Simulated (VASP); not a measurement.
Wanted: the native input for a VASP 6.6.1 run.

```yaml
Task: single point
Functional: PBE
Potentials_or_basis: VASP PAW PBE potentials, release 64 (Fe, O)
Cutoff: 600 eV
k_mesh: 6 × 6 × 6
Occupations: gaussian, width 0.05 eV
Spin: no spin polarisation
Dipole_correction: no
Further_INCAR_settings: ALGO = Normal; EDIFF = 1e-06; NBANDS = 45
```

The structure of Fe2O3 lies in POSCAR:

```
Fe2O3
1.0
    2.3865028533      1.3778480648      4.4345385293
   -2.3865028533      1.3778480648      4.4345385293
    0.0000000000     -2.7556961296      4.4345385293
Fe O
4 6
Direct
    0.3454541915      0.3454541915      0.3454541915
    0.1545458085      0.1545458085      0.1545458085
    0.6545458085      0.6545458085      0.6545458085
    0.8454541915      0.8454541915      0.8454541915
    0.5632180992      0.9367819008      0.2500000000
    0.2500000000      0.5632180992      0.9367819008
    0.9367819008      0.2500000000      0.5632180992
    0.4367819008      0.0632180992      0.7500000000
    0.7500000000      0.4367819008      0.0632180992
    0.0632180992      0.7500000000      0.4367819008
```

These files were run (other wordings do the same):

INCAR

```
PREC = Accurate
ENCUT = 600
EDIFF = 1E-6
ISMEAR = 0
SIGMA = 0.05
LREAL = False
LASPH = True
NELM = 120
ALGO = Normal
ISIF = 2
LWAVE = False
LCHARG = True
GGA = PE
LELF = True
LVHAR = True
NBANDS = 45
GGA_COMPAT = False
```

KPOINTS

```
Automatic mesh
0
Gamma
  6 6 6
```

Potentials or basis: VASP PAW PBE potentials, release 64 (Fe, O).

The run is started by

```bash
$ cat potpaw_PBE.64/Fe/POTCAR potpaw_PBE.64/O/POTCAR > POTCAR
$ mpirun -np 1 vasp_std > vasp.out
```

It gave:

- Pressure: -0.6 GPa
- Largest force: 0.243 eV/Å
- Band gap on the k mesh: zero (bands 34 and 35 overlap by 0.36 eV)

Caveat: the run has no spin polarisation; semilocal functionals often make such compounds metallic where correlation or magnetic order opens a gap, which also shifts bond lengths.

Wall time 4.3 min on 1 thread of Intel Xeon 8481C, on a shared host, peak memory 0.31 GiB.
